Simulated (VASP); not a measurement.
A run of VASP 6.6.1:

INCAR

```
SYSTEM = GeSe
PREC = Accurate
ENCUT = 410
EDIFF = 1E-6
ISMEAR = -1
SIGMA = 0.02
LREAL = .FALSE.
LASPH = .TRUE.
NELM = 120
ALGO = Normal
ISIF = 2
LWAVE = .FALSE.
LCHARG = .FALSE.
LDIPOL = .TRUE.
IDIPOL = 3
DIPOL = 0.5 0.5 0.332
GGA = PE
NBANDS = 28
GGA_COMPAT = .FALSE.
NELMDL = -8
```

File KPOINTS:

```
regular mesh
0
G
  6 8 1
  0 0 0
```

File POSCAR:

```
GeSe
1.0
    4.8688058136      0.0000000000      0.0000000000
    0.0000000000      3.7666806708      0.0000000000
    0.0000000000      0.0000000000     28.5898018004
Ge Se
2 2
Direct
    0.1229150988      0.0000000000      0.3780567175
    0.6229150988      0.5000000000      0.2865159204
    0.4770849012      0.5000000000      0.3715984285
   -0.0229150988      0.0000000000      0.2929742094
```

Potentials or basis: VASP PAW PBE potentials, release 64 (Ge_d, Se).

The run is started by

```console
$ cat potpaw_PBE.64/Ge_d/POTCAR potpaw_PBE.64/Se/POTCAR > POTCAR
$ mpirun -np 1 vasp_std > vasp.out
```

Hardware: 1 thread of Intel Xeon 8259CL (shared host).

Q: Estimate the wall time of this run.

A: Wall time 9.6 min on 1 thread of Intel Xeon 8259CL, with other jobs on the host, peak memory 0.54 GiB. Counts: scf iterations 24, k points 20.
